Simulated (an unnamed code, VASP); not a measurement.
**Ag: VASP beside the unnamed code**

```xyz
2
Lattice="2.7190 0.0000 0.0000 -1.3595 2.3547 0.0000 0.0000 0.0000 4.4160" Properties=species:S:1:pos:R:3 pbc="T T T"
Ag    0.0000    1.5698    1.1040
Ag    1.3595    0.7849    3.3120
```

Alike in both runs: task single point; functional LDA; k mesh 14 × 14 × 8; occupations fermi-dirac, width 0.1 eV; no spin polarisation.

```csv
,VASP,unnamed code
version,VASP 6.6.1,unnamed code
potentials or method,"VASP PAW LDA potentials, release 64 (Ag), cutoff 520 eV","plane waves (420 eV) with PAW, scalar-relativistic"
valence electrons in the cell,22,38
```

|  | VASP | unnamed code | unnamed code less VASP |
| --- | --- | --- | --- |
| pressure (GPa) | 25.0 | 24.9 | -0.16 |
| traceless stress, the component that is largest in VASP (GPa) | 1.31 | 1.33 | +0.017 |

LDA's correlation is that of Perdew and Zunger in VASP and of Perdew and Wang (1992) in the unnamed code. VASP's potentials hold 22 valence electrons a cell and the unnamed code's 38, so a difference there can come from the potentials and not from the codes.
